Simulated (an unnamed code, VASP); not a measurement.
## Y3V: VASP beside the unnamed code

```
Y V
1.0
     0.00000    3.74957    3.74957
     3.74957    0.00000    3.74957
     3.74957    3.74957    0.00000
Y V
3 1
Direct
  0.25000 0.25000 0.25000
  0.75000 0.75000 0.75000
  0.50000 0.50000 0.50000
  0.00000 0.00000 0.00000
```

Alike in both runs: functional PBE; k mesh 10 × 10 × 10; occupations gaussian, width 0.1 eV; no spin polarisation.

The unnamed code relaxed the structure, and its values are those at the end. VASP's run is a single point on that final structure, the one shown.

|  | VASP | unnamed code |
| --- | --- | --- |
| version | VASP 6.6.1 | unnamed code |
| potentials or method | VASP PAW PBE potentials, release 64 (Y_sv, V_sv) | scalar-relativistic, plane waves, PAW |
| plane-wave cutoff (eV) | 520 | 420 |
| valence electrons in the cell | 46 | 46 |

The unnamed code gave:

```
gap on the k mesh at the Fermi level (eV) : none
pressure (GPa)                            : 0.0
```

Q: Which values does VASP return?

A: gap on the k mesh at the Fermi level (eV): none; pressure (GPa): -0.1.

A gap of «none» marks a metal or a gap that the smearing closes.

How long it took:

- unnamed code: 75 s of wall time on 1 thread of an Intel Xeon at 2.5 GHz (Skylake/Cascade Lake), started by `dft run input.yaml --threads 1 --pin off --max-ram 2560MiB --backend cpu --events-out ev --progress --plain --runs-dir out`.

Each time is that of a single run on a host shared with other jobs, which can slow it. The unnamed code's time covers its whole relaxation, of 4 steps. The unnamed code was a development build. These times show the scale of the cost.
